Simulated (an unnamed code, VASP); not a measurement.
# TaO2 in VASP and in the unnamed code

File INCAR:

```
SYSTEM = TaO2
PREC     = Accurate       ! precision mode
ENCUT    = 520            ! plane-wave cutoff, eV
EDIFF    = 1E-6           ! SCF threshold, eV
ISMEAR   = 0              ! smearing method
SIGMA    = 0.1            ! smearing width, eV
LREAL    = .False.        ! projectors in reciprocal space
LASPH    = .True.         ! aspherical terms in the spheres
NELM     = 120            ! most SCF steps
ALGO     = Normal         ! electronic algorithm
ISIF     = 2              ! what is computed and relaxed
LWAVE    = .False.        ! write WAVECAR
LCHARG   = .False.        ! write CHGCAR
LDIPOL   = .True.       
IDIPOL   = 3            
DIPOL    = 0.5 0.5 0.500
GGA      = PE             ! functional
IVDW     = 12             ! dispersion correction
NBANDS   = 18             ! bands
GGA_COMPAT= .False.      
NELMDL   = -8
```

Contents of KPOINTS:

```
Automatic mesh
0
Gamma
  18 18 1
  0 0 0
```

POSCAR

```
TaO2
1.0
    3.0250000000      0.0000000000      0.0000000000
   -1.5125000000      2.6197268464      0.0000000000
    0.0000000000      0.0000000000     32.0000000000
Ta O
1 2
Direct
    0.0000000000      0.0000000000      0.5000000000
    0.3333333333      0.6666666667      0.5369687500
    0.3333333333      0.6666666667      0.4630312500
```

Input for the unnamed code:

```yaml
crystal:
  lattice:
    - [3.025, 0.0, 0.0]
    - [-1.5125, 2.6197268464, 0.0]
    - [0.0, 0.0, 32.0]
  atoms:
    - { symbol: Ta, position: [0.0, 0.0, 0.5] }
    - { symbol: O, position: [0.3333333333, 0.6666666667, 0.53696875] }
    - { symbol: O, position: [0.3333333333, 0.6666666667, 0.46303125] }
  periodic: [true, true, false]
basis:
  ecutwfc: 420
kpoints:
  mp_grid: { grid: [18, 18, 1] }
hamiltonian:
  xc: pbe
  pseudopotentials: { kind: paw, paw: { folder: soft_1 } }
  dispersion: d3bj
scf:
  occupations: { method: gaussian, width: 0.1 }
output:
  forces: true
  stress: true
  eigenvalues: true
```

Alike in both runs: task single point; functional PBE; dispersion D3(BJ); k mesh 18 × 18 × 1; occupations gaussian, width 0.1 eV; no spin polarisation.

|  | VASP | unnamed code |
| --- | --- | --- |
| version | VASP 6.6.1 | unnamed code |
| potentials or method | VASP PAW PBE potentials, release 64 (Ta_pv, O), cutoff 520 eV | scalar-relativistic, plane waves, PAW |
| valence electrons in the cell | 23 | 25 |

|  | VASP | unnamed code | unnamed code less VASP |
| --- | --- | --- | --- |
| gap on the k mesh at the Fermi level (eV) | none | none | - |
| rms of the force components (eV/Å) | 0.134 | 0.172 | +0.0382 |

Atom by atom the forces differ by 0.038 eV/Å (rms over components). A gap of «none» marks a metal or a gap that the smearing closes. VASP's potentials hold 23 valence electrons a cell and the unnamed code's 25, so a difference there can come from the potentials and not from the codes.

Neither program's run includes spin-orbit coupling.

Cost of the runs:

- unnamed code: 14 s of wall time on 1 thread of an Arm Neoverse V2, started by `dft run input.yaml --threads 1 --pin off --max-ram 3072MiB --backend cpu --events-out ev --progress --plain --runs-dir out`.

Each time is that of a single run on a shared host, so it is rough. A time includes anything else that the run computed. The unnamed code was a development build. These times show the scale of the cost.
